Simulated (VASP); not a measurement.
# W (Im-3m) in VASP: a series of runs

W is run at these levels: LDA; tasks: single point.

All numbers are computed with VASP 6.6.1; they aren't measurements. Logs are shortened: lines on timing, memory, paths and dates and some standing lists are left out, and cuts for length are marked.

## (1) The cell of the first run

The structure is cubic, space group Im-3m (No. 229). The conventional cell has a = 3.135 Å, b = 3.135 Å, c = 3.135 Å, α = 90.00°, β = 90.00°, γ = 90.00°. W (site symmetry m-3m) has 14 W at 2.72 to 3.14 Å within 3.6 Å.

## (2) Single point, LDA

Input file INCAR:

```
ALGO = Normal
EDIFF = 1E-6
ENCUT = 500
GGA = CA
GGA_COMPAT = False
ISIF = 2
ISMEAR = -1
LASPH = True
LCHARG = True
LELF = True
LREAL = False
LVHAR = True
LWAVE = False
NBANDS = 13
NELM = 120
PREC = Accurate
SIGMA = 0.15
```

Input file KPOINTS:

```
k-points
0
Gamma
  16 16 16
```

Input file POSCAR:

```
W
1.0
   -1.5676927485      1.5676927485      1.5676927485
    1.5676927485     -1.5676927485      1.5676927485
    1.5676927485      1.5676927485     -1.5676927485
W
1
Direct
    0.0000000000      0.0000000000      0.0000000000
```

Potentials or basis: VASP PAW LDA potentials, release 64 (W_sv).

Started as:

```
cat potpaw_LDA.64/W_sv/POTCAR > POTCAR
mpirun -np 1 vasp_std > vasp.out
```

OUTCAR:

```text
EDIFF = 1E-6
   ENCUT = 500
   GGA = CA
   ISIF = 2
   ISMEAR = -1
   LASPH = True
   LREAL = False
   NELM = 120
   PREC = Accurate

 ion  position               nearest neighbor table
   1  0.000  0.000  0.000-

  LATTYP: Found a body centered cubic cell.
 ALAT       =     3.1353854970

  Lattice vectors:

 A1 = (  -1.5676927485,   1.5676927485,   1.5676927485)
 A2 = (   1.5676927485,  -1.5676927485,   1.5676927485)
 A3 = (   1.5676927485,   1.5676927485,  -1.5676927485)

Analysis of symmetry for initial positions (statically):
=====================================================================
 Subroutine PRICEL returns:
 Original cell was already a primitive cell.

 Routine SETGRP: Setting up the symmetry group for a
 body centered cubic supercell.

 Subroutine GETGRP returns: Found 48 space group operations
 (whereof 48 operations were pure point group operations)
 out of a pool of 48 trial point group operations.

The static configuration has the point symmetry O_h .

Analysis of symmetry for dynamics (positions and initial velocities):
=====================================================================
 Subroutine PRICEL returns:
 Original cell was already a primitive cell.

 Routine SETGRP: Setting up the symmetry group for a
 body centered cubic supercell.

 Subroutine GETGRP returns: Found 48 space group operations
 (whereof 48 operations were pure point group operations)
 out of a pool of 48 trial point group operations.

The dynamic configuration has the point symmetry O_h .

 Subroutine INISYM returns: Found 48 space group operations
 (whereof 48 operations are pure point group operations),
 and found     1 'primitive' translations

----------------------------------------------------------------------------------------

                                     Primitive cell

  volume of cell :      15.4114

  direct lattice vectors                    reciprocal lattice vectors
    -1.567692749  1.567692749  1.567692749     0.000000000  0.318940048  0.318940048
     1.567692749 -1.567692749  1.567692749     0.318940048  0.000000000  0.318940048
     1.567692749  1.567692749 -1.567692749     0.318940048  0.318940048  0.000000000

  length of vectors
     2.715323491  2.715323491  2.715323491     0.451049341  0.451049341  0.451049341

  position of ions in fractional coordinates (direct lattice)
     0.000000000  0.000000000  0.000000000

  ion indices of the primitive-cell ions
   primitive index   ion index
                 1           1

----------------------------------------------------------------------------------------

 KPOINTS: k-points

Automatic generation of k-mesh.
 Grid dimensions read from file:
 generate k-points for:   16   16   16

 Generating k-lattice:

  Cartesian coordinates                     Fractional coordinates (reciprocal lattice)
     0.000000000  0.019933753  0.019933753     0.062500000  0.000000000  0.000000000
     0.019933753  0.000000000  0.019933753     0.000000000  0.062500000  0.000000000
     0.019933753  0.019933753  0.000000000     0.000000000  0.000000000  0.062500000

  Length of vectors
     0.028190584  0.028190584  0.028190584

  Shift w.r.t. Gamma in fractional coordinates (k-lattice)
     0.000000000  0.000000000  0.000000000

 Subroutine IBZKPT returns following result:
 ===========================================

 Found    145 irreducible k-points:

 Following reciprocal coordinates:
            Coordinates               Weight
  0.000000  0.000000  0.000000      1.000000
  0.062500  0.000000  0.000000     12.000000
  0.125000  0.000000  0.000000     12.000000
  0.187500  0.000000  0.000000     12.000000
  0.250000  0.000000  0.000000     12.000000
  0.312500  0.000000  0.000000     12.000000
[... 16 lines left out ...]
  0.187500  0.187500  0.000000     24.000000
  0.250000  0.187500 -0.000000     48.000000
 [... further k-points ...]
   k-points           NKPTS =    145   k-points in BZ     NKDIM =    145   number of bands    NBANDS=     13
   number of dos      NEDOS =    301   number of ions     NIONS =      1
   total plane-waves  NPLWV =   8000
   dimension x,y,z NGX =    20 NGY =   20 NGZ =   20
   dimension x,y,z NGXF=    40 NGYF=   40 NGZF=   40
   ions per type =               1
   NGX,Y,Z   is equivalent  to a cutoff of  12.25, 12.25, 12.25 a.u.
   NGXF,Y,Z  is equivalent  to a cutoff of  24.49, 24.49, 24.49 a.u.
 SYSTEM =  unknown system
   PREC   = accura    normal or accurate (medium, high low for compatibility)
   ISTART =      0    job   : 0-new  1-cont  2-samecut
   ICHARG =      2    charge: 1-file 2-atom 10-const
   ISPIN  =      1    spin polarized calculation?
   LNONCOLLINEAR =      F non collinear calculations
   LSORBIT =      F    spin-orbit coupling
   LASPH  =      T    aspherical Exc in radial PAW
   ENCUT  =  500.0 eV  36.75 Ry    6.06 a.u.   4.95  4.95  4.95*2*pi/ulx,y,z
   NELM   =    120;   NELMIN=  2; NELMDL= -5     # of ELM steps
   EDIFF  = 0.1E-05   stopping-criterion for ELM
   LREAL  =      F    real-space projection
   EDIFFG = 0.1E-04   stopping-criterion for IOM
   NSW    =      0    number of steps for IOM
   IBRION =     -1    ionic relax: 0-MD 1-quasi-New 2-CG
   NFREE  =      0    steps in history (QN), initial steepest desc. (CG)
   ISIF   =      2    stress and relaxation
   ISYM   =      2    0-nonsym 1-usesym 2-fastsym
   POTIM  = 0.5000    time-step for ionic-motion
   TEBEG  =    0.0;   TEEND  =   0.0 temperature during run
   PSTRESS=    0.0 pullay stress
   NELECT =      14.0000    total number of electrons
   NUPDOWN=      -1.0000    fix difference up-down
   EMIN   =  10.00;   EMAX   =-10.00  energy-range for DOS
   EFERMI =   0.00;   METHOD = LEGACY
   ISMEAR =    -1;   SIGMA  =   0.15  broadening in eV -4-tet -1-fermi 0-gaus
   EFERMI_NEDOS =   21; number of points for ismear=-14 and -15
   IALGO  =     38    algorithm
   IMIX   =      4    mixing-type and parameters
     AMIX     =   0.40;   BMIX     =  1.00
     AMIX_MAG =   1.60;   BMIX_MAG =  1.00
  volume/ion in A,a.u.               =      15.41       104.00
  Fermi-wavevector in a.u.,A,eV,Ry     =   1.585513  2.996186 34.203040  2.513853
  Thomas-Fermi vector in A             =   2.684966
   LORBIT       =      0    0 simple, 1 ext, 2 COOP (PROOUT), +10 PAW based schemes
   GGA     = CA    functional components
   LHFCALC =     F    Hartree Fock is set to
   AEXX    =    0.0000 exact exchange contribution
   IVDW    =     0    specifies the selected vdW correction
   LEPSILON=     F    determine dielectric tensor
   LRPA    =     F    only Hartree local field effects (RPA)
 non-spin polarized calculation
  energy-cutoff  :      500.00
  volume of cell :       15.41
 maximum number of plane-waves:       403
   NGX =  9   NGY =  9   NGZ =  9

 number of electron      14.0000004 magnetization

 Free energy of the ion-electron system (eV)
  ---------------------------------------------------
  ext. energy  EPLUGINS =         0.00000000
  ---------------------------------------------------
  free energy    TOTEN  =       -14.12545572 eV

  energy without entropy =      -14.09234813  energy(sigma->0) =      -14.10890192

 E-fermi :  11.7245     XC(G=0): -13.9879

 val. band max:       11.7150317609   @ k =  -0.1250   0.1875   0.0625
 cond. band min:      11.7542969655   @ k =  -0.2500   0.2500   0.1250
 fundamental gap:      0.0392652046
 Fermi energy:        11.7244939145

 k-point     1 :       0.0000    0.0000    0.0000
  band No.  band energies     occupation
      1     -61.9768      2.00000
      2     -25.7398      2.00000
      3     -25.7398      2.00000
      4     -25.7398      2.00000
      5       2.0360      2.00000
      6      10.4256      1.99965
      7      10.4256      1.99965
      8      10.4256      1.99965
      9      13.9896      0.00000
     10      13.9896      0.00000
     11      26.3709      0.00000
     12      26.3709      0.00000
     13      26.3709      0.00000

 k-point     2 :       0.0625    0.0000    0.0000
  band No.  band energies     occupation
      1     -61.9709      2.00000
      2     -25.7994      2.00000
      3     -25.7582      2.00000
      4     -25.7402      2.00000
      5       2.2330      2.00000
      6      10.3059      1.99984
      7      10.3993      1.99971
      8      10.6158      1.99877
      9      13.7978      0.00000
     10      13.9906      0.00000
     11      26.5404      0.00000
     12      26.7030      0.00000
     13      26.8620      0.00000

 k-point     3 :       0.1250    0.0000    0.0000
  band No.  band energies     occupation
      1     -61.9540      2.00000
      2     -25.9668      2.00000
      3     -25.8104      2.00000
      4     -25.7412      2.00000
      5       2.7938      2.00000
      6       9.9825      1.99998
      7      10.2780      1.99987
      8      11.1785      1.94883
      9      13.4281      0.00002
     10      14.0057      0.00000
     11      26.9454      0.00000
     12      27.6612      0.00000
     13      28.0674      0.00000
[... 305 lines left out ...]
 k-point    23 :       0.1875    0.1875    0.0000
  band No.  band energies     occupation
      1     -61.8617      2.00000
      2     -26.7289      2.00000
      3     -26.0900      2.00000
      4     -25.8457      2.00000
      5       5.7995      2.00000
      6       8.7583      2.00000
      7       9.1606      2.00000
      8      13.0186      0.00036
      9      14.7942      0.00000
     10      15.6074      0.00000
     11      25.9972      0.00000
     12      28.3595      0.00000
     13      30.7815      0.00000

 k-point    24 :       0.2500    0.1875   -0.0000
  band No.  band energies     occupation
      1     -61.8381      2.00000
      2     -26.8714      2.00000
      3     -26.2109      2.00000
      4     -25.8649      2.00000
      5       6.3326      2.00000
      6       8.4908      2.00000
      7       9.4009      2.00000
      8      13.2994      0.00006
      9      14.8961      0.00000
     10      17.2629      0.00000
     11      24.5749      0.00000
     12      27.3777      0.00000
     13      29.3327      0.00000

 [... further k-points ...]
[... 5 lines left out ...]
  --------------------------------------------------------------------------------------
  -------------------------------------------------------------------------------------
  Total        0.1806866      0.1806866      0.1806866      0.0000000      0.0000000     -0.0000000
  in kB       18.7842387     18.7842387     18.7842387      0.0000000      0.0000000     -0.0000000
  external PRESSURE =      18.7842387 kB  Pullay stress =       0.0000000 kB

 VOLUME and BASIS-vectors are now :
 -----------------------------------------------------------------------------
  energy-cutoff  :      500.00
  volume of cell :       15.41
      direct lattice vectors                 reciprocal lattice vectors
    -1.567692749  1.567692749  1.567692749     0.000000000  0.318940048  0.318940048
     1.567692749 -1.567692749  1.567692749     0.318940048  0.000000000  0.318940048
     1.567692749  1.567692749 -1.567692749     0.318940048  0.318940048  0.000000000

 POSITION                                       TOTAL-FORCE (eV/Angst)
 -----------------------------------------------------------------------------------
      0.00000      0.00000      0.00000         0.000000     -0.000000      0.000000
 -----------------------------------------------------------------------------------
    total drift:                                0.000000     -0.000000      0.000000

  FREE ENERGIE OF THE ION-ELECTRON SYSTEM (eV)
  ---------------------------------------------------
  free  energy   TOTEN  =       -14.1254557206 eV

  energy  without entropy=      -14.0923481288  energy(sigma->0) =      -14.10890192
```

Wall time 11 s (1 thread of Intel Xeon Platinum 8375C at 2.90GHz (Ice Lake), shared host); peak memory 0.13 GiB.

Results:

| Item | Value |
| --- | --- |
| Free energy | -14.1255 eV |
| Pressure | 1.9 GPa |
| Band gap on the k mesh | zero (bands 7 and 8 overlap by 6.66 eV) |

Levels at points of the mesh, in eV from the Fermi level:
```
           k point  band 5  band 6  band 7  band 8  band 9  band 10
(0.00, 0.00, 0.00)   -9.69   -1.30   -1.30   -1.30    2.27     2.27
(0.50, 0.00, 0.00)   -6.43   -3.71    0.95    2.19    3.18     6.40
(0.50, 0.50, 0.50)   -6.07   -6.07    5.36    5.36    5.36     8.60
```

Caveat: spin-orbit coupling is left out, which moves the levels of the heavy elements.

[end of part 1 of 2]

The gap in the log of VASP goes by the Fermi energy; the results here count the filled bands.